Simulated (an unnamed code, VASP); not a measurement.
**Pd: VASP beside the unnamed code**

```
CELL_PARAMETERS angstrom
0.00000 2.84586 2.84586
2.84586 0.00000 2.84586
2.84586 2.84586 0.00000
ATOMIC_POSITIONS crystal
Pd 0.12500 0.12500 0.12500
Pd 0.87500 0.87500 0.87500
```

Alike in both runs: task single point; functional LDA; k mesh 11 × 11 × 11; occupations fermi-dirac, width 0.05 eV; collinear spin.

```csv
,VASP,unnamed code
version,VASP 6.6.1,unnamed code
potentials or method,"VASP PAW LDA potentials, release 64 (Pd), cutoff 520 eV","plane waves (420 eV) with PAW, scalar-relativistic"
valence electrons in the cell,20,36
```

|  | VASP | unnamed code | unnamed code less VASP |
| --- | --- | --- | --- |
| pressure (GPa) | -3.6 | -3.5 | +0.14 |
| net moment per atom (μB) | 0.43 | 0.46 | +0.032 |
| size of the moment on the site where the two differ most (μB) | 0.41 | 0.44 | +0.022 |

LDA's correlation is that of Perdew and Zunger in VASP and of Perdew and Wang (1992) in the unnamed code. Site moments also hang on the region over which each program counts them. VASP's potentials hold 20 valence electrons a cell and the unnamed code's 36, so a difference there can come from the potentials and not from the codes.
